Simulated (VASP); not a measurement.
Wanted: the native input for a VASP 6.6.1 run.

| Property | Result |
| --- | --- |
| Task | single point |
| Functional | PBE |
| Potentials or basis | VASP PAW PBE potentials, release 64 (Fe_sv) |
| Cutoff | 690 eV |
| k mesh | 10 × 10 × 10 |
| Occupations | gaussian, width 0.1 eV |
| Spin | no spin polarisation |
| Dipole correction | no |
| Further INCAR settings | ALGO = Normal; EDIFF = 1e-06; NBANDS = 23 |

The structure of Fe lies in POSCAR:

```
Fe
1.0
   -1.2438409963      1.2438409963      3.6652879265
    1.2438409963     -1.2438409963      3.6652879265
    1.2438409963      1.2438409963     -3.6652879265
Fe
2
Direct
    0.8513870983      0.8513870983      0.0000000000
    0.1486129017      0.1486129017      0.0000000000
```

The input as run:

INCAR

```
SYSTEM = Fe
  PREC = Accurate
  ENCUT = 690
  EDIFF = 1E-6
  ISMEAR = 0
  SIGMA = 0.1
  LREAL = .FALSE.
  LASPH = .TRUE.
  NELM = 120
  ALGO = Normal
  ISIF = 2
  LWAVE = .FALSE.
  LCHARG = .FALSE.
  GGA = PE
  NBANDS = 23
  GGA_COMPAT = .FALSE.
```

KPOINTS

```
regular mesh
0
G
  10 10 10
  0 0 0
```

Potentials or basis: VASP PAW PBE potentials, release 64 (Fe_sv).

The run is started by

```console
$ cat potpaw_PBE.64/Fe_sv/POTCAR > POTCAR
$ mpirun -np 1 vasp_std > vasp.out
```

Results of the run:

```
Pressure               : -1.4 GPa
Largest force          : 0.011 eV/Å
Band gap on the k mesh : zero (bands 16 and 17 overlap by 2.00 eV)
```

Caveat: the run has no spin polarisation.

It took 96 s on 1 thread of Intel(R) Xeon(R) Platinum 8259CL CPU @ 2.50GHz (Skylake/Cascade Lake), on a shared host, peak memory 0.23 GiB.
